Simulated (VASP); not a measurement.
Here is a VASP 6.6.1 calculation.

Contents of INCAR:

```
PREC = Accurate ; ENCUT = 400
EDIFF = 1E-6 ; ISMEAR = 0
SIGMA = 0.05 ; LREAL = False
LASPH = True ; NELM = 120
ALGO = Normal ; ISIF = 2
LWAVE = False ; LCHARG = True
LDIPOL = True ; IDIPOL = 3
DIPOL = 0.5 0.5 0.500 ; GGA = PE
IVDW = 12 ; LELF = True
LVHAR = True ; LVACPOTAV = True
NBANDS = 21 ; GGA_COMPAT = False
NELMDL = -8
```

File KPOINTS:

```
regular mesh
0
Gamma
  12 12 1
```

File POSCAR:

```
PbBrCl
1.0
    4.3604737409      0.0000000000      0.0000000000
   -2.1802368704      3.7762810321      0.0000000000
    0.0000000000      0.0000000000     22.9623654344
Pb Cl Br
1 1 1
Direct
    0.0000000000      0.0000000000      0.5034692332
    0.3333333333      0.6666666667      0.5685753758
    0.6666666667      0.3333333333      0.4279553911
```

Potentials or basis: VASP PAW PBE potentials, release 64 (Pb_d, Cl, Br).

Launch:

```sh
$ cat potpaw_PBE.64/Pb_d/POTCAR potpaw_PBE.64/Cl/POTCAR potpaw_PBE.64/Br/POTCAR > POTCAR
$ mpirun -np 1 vasp_std > vasp.out
```

(1) Predict the dispersion energy per atom.

(2) Estimate the largest force.

(3) What does it give for the band gap on the k mesh?

Results:

(1) -0.159 eV.

(2) 0.015 eV/Å.

(3) 2.99 eV (least direct gap 3.42 eV).

Caveat: spin-orbit coupling is left out, which moves the levels of the heavy elements.

The PBE+D3(BJ) single point behind this (3 atoms in its input) took 2.1 min (wall time) on one MPI rank of AMD EPYC 7R43 (Zen 3). The host was shared with other jobs, which can slow a run.
